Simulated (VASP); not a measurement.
# Si16O31 (a cell with a defect) in VASP: a series of runs, part 2 of 2

VASP 6.6.1. The steps go on from the part before.

**3. Single point, PBE**

INCAR reads:

```
SYSTEM = Si16O31
PREC     = Accurate       ! precision mode
ENCUT    = 520            ! plane-wave cutoff, eV
EDIFF    = 1E-6           ! SCF threshold, eV
ISMEAR   = 0              ! smearing method
SIGMA    = 0.05           ! smearing width, eV
LREAL    = Auto         
LASPH    = .True.         ! aspherical terms in the spheres
NELM     = 120            ! most SCF steps
ALGO     = Normal         ! electronic algorithm
ISIF     = 2              ! what is computed and relaxed
LWAVE    = .False.        ! write WAVECAR
LCHARG   = .False.        ! write CHGCAR
GGA      = PE             ! functional
NBANDS   = 154            ! bands
NELECT   = 252.0        
GGA_COMPAT= .False.      
KPAR     = 2            
NCORE    = 2
```

KPOINTS reads:

```
regular mesh
0
Gamma
  2 2 2
  0 0 0
```

POSCAR reads:

```
Si16O31
1.0
  -10.0670000000      0.0000000000      0.0000000000
    0.0000000000     -8.7549000000      0.0000000000
    0.0000000000      0.0000000000      8.2118000000
Si O
16 31
Direct
    0.4377765968      0.3333739963      0.5588359434
    0.5579120890      0.6573851215      0.0665229304
    0.5421991656      0.3231782202      0.9292963784
    0.4691020165      0.6674015694      0.4393159843
    0.2250494686      0.8348522542      0.5631416985
    0.2822670110      0.1685361341      0.0617801213
    0.2998434489      0.8240753178      0.9429880172
    0.1902608523      0.1668087585      0.4324651112
    0.9452205225      0.3307652857      0.5438497041
    0.0484412437      0.6249818959      0.0921094035
    0.0409597695      0.3691099841      0.9056110719
    0.9735762392      0.6832019783      0.4427160915
    0.7151208900      0.8401067973      0.5865880806
    0.7965125658      0.1676088819      0.0524220025
    0.8092609516      0.8244664131      0.9572722180
    0.6867774908      0.1690869113      0.4246856962
    0.5069144730      0.6359977841      0.2520883363
    0.5010434092      0.3294125575      0.7387761514
    0.4100769842      0.5100696753      0.5123601403
    0.5931570478      0.4905311311     -0.0097236903
    0.5412904540      0.2539701196      0.4311476168
    0.4446404093      0.7380546894      0.9572813512
    0.4153439952      0.2751609956      0.0378622227
    0.5993846230      0.7151031994      0.5438799045
    0.2631735373      0.1602861255      0.2586559585
    0.2772517135      0.8378204206      0.7473449183
    0.1648549717     -0.0024941461      0.5057457561
    0.3252117811     -0.0021848336      0.0053469398
    0.3533363465      0.7966409668      0.4470843177
    0.1565735572      0.2319383431      0.9661994934
    0.2938025231      0.2505839016      0.5582002728
   -0.0062323433      0.7385483558      0.2580510972
   -0.0048459323      0.2813556980      0.7209906476
    0.9290565213      0.5093291757      0.4891507343
    0.1857484851      0.7368176678      0.0375507197
    0.0478541770      0.2509802511      0.4119581578
    0.9327877223      0.7099032542      0.9536738596
    0.9077045793      0.2945674993      0.0226008914
    0.1093635641      0.7086308239      0.5493687133
    0.7368080858      0.1586230568      0.2391448891
    0.7313663455      0.8463658066      0.7816309457
    0.6649027516      0.0022424014      0.5090467376
    0.8505952121     -0.0033243098      0.0123866874
    0.8565323334      0.7965169220      0.5104779707
    0.6634287275      0.2025801551      0.9412754816
    0.6904422370      0.7612606655      0.0784758518
    0.7921594318      0.2678887252      0.5276562995
```

Potentials or basis: VASP PAW PBE potentials, release 64 (Si, O).

Started as:

```console
$ cat potpaw_PBE.64/Si/POTCAR potpaw_PBE.64/O/POTCAR > POTCAR
$ mpirun -np 4 vasp_std > vasp.out
```

Run time: 14 min. Hardware: 4 MPI ranks of Oxide Virtual Turin-like, shared host; peak memory 0.59 GiB.

The run converged. Its results:

```
Free energy   : -359.2611 eV
Largest force : 0.264 eV/Å
```

Forces on the atoms (eV/Å):
```
Si   0.012  0.042  0.026
Si  -0.008 -0.062  0.047
Si  -0.040 -0.040 -0.039
Si   0.055 -0.039 -0.091
Si   0.025 -0.007  0.029
Si  -0.038 -0.053  0.044
Si  -0.165 -0.083 -0.188
Si  -0.025  0.008  0.048
Si   0.076 -0.094 -0.035
Si  -0.023  0.069  0.067
Si   0.028 -0.015 -0.054
Si   0.013 -0.036  0.010
Si  -0.016 -0.102  0.012
Si  -0.074 -0.106  0.006
Si   0.044 -0.012 -0.056
Si   0.063 -0.053  0.049
O    0.009  0.065 -0.045
O    0.033  0.039  0.034
O   -0.012 -0.058  0.003
O   -0.007 -0.027 -0.062
O   -0.001 -0.042  0.033
O    0.101  0.107  0.028
O    0.082 -0.046  0.021
O   -0.096 -0.064 -0.002
O    0.061  0.021 -0.101
O    0.002 -0.075  0.055
O    0.011  0.047 -0.013
O   -0.034  0.034  0.053
O   -0.104  0.019 -0.052
O   -0.002 -0.005  0.001
O   -0.019  0.049 -0.032
O    0.058 -0.034  0.042
O    0.070  0.040 -0.048
O   -0.026  0.024 -0.003
O    0.223  0.115  0.063
O    0.075 -0.064  0.080
O   -0.073 -0.006  0.023
O    0.012 -0.039  0.058
O   -0.041  0.061  0.002
O   -0.020 -0.004 -0.054
O    0.004  0.050  0.070
O   -0.046  0.092  0.024
O   -0.012  0.034  0.012
O   -0.028  0.104  0.010
O    0.013  0.077 -0.010
O   -0.078 -0.030 -0.024
O   -0.084  0.100 -0.040
```

Levels at points of the mesh, in eV from the Fermi level:
| k point | band 122 | band 123 | band 124 | band 125 | band 126 | band 127 | band 128 | band 129 | band 130 | band 131 |
| --- | --- | --- | --- | --- | --- | --- | --- | --- | --- | --- |
| (0.00, 0.00, 0.00) | -4.78 | -4.56 | -4.49 | -3.35 | -0.29 | 0.53 | 1.80 | 2.27 | 2.56 | 2.80 |
| (0.50, 0.00, 0.00) | -4.82 | -4.56 | -4.50 | -3.35 | -0.28 | 0.77 | 1.38 | 2.37 | 2.82 | 2.94 |
| (0.00, 0.50, 0.00) | -4.75 | -4.55 | -4.49 | -3.28 | -0.33 | 1.20 | 1.27 | 2.08 | 2.56 | 2.66 |
| (0.50, 0.50, 0.00) | -4.78 | -4.55 | -4.50 | -3.28 | -0.32 | 1.39 | 1.56 | 1.83 | 1.96 | 2.57 |
| (0.00, 0.00, 0.50) | -4.78 | -4.67 | -4.61 | -3.33 | -0.40 | 1.24 | 1.61 | 1.96 | 2.73 | 2.79 |
| (0.50, 0.00, 0.50) | -4.83 | -4.66 | -4.63 | -3.33 | -0.39 | 1.45 | 1.52 | 1.95 | 2.49 | 2.70 |
| (0.00, 0.50, 0.50) | -4.76 | -4.67 | -4.61 | -3.27 | -0.39 | 1.76 | 1.82 | 2.08 | 2.09 | 2.21 |
| (0.50, 0.50, 0.50) | -4.79 | -4.66 | -4.62 | -3.27 | -0.38 | 1.85 | 2.05 | 2.09 | 2.27 | 2.35 |

Caveat: the cell carries a net charge on a neutralising background, which shifts energy and pressure; the cell is charged against a uniform background, so pressure and absolute levels hang on convention.
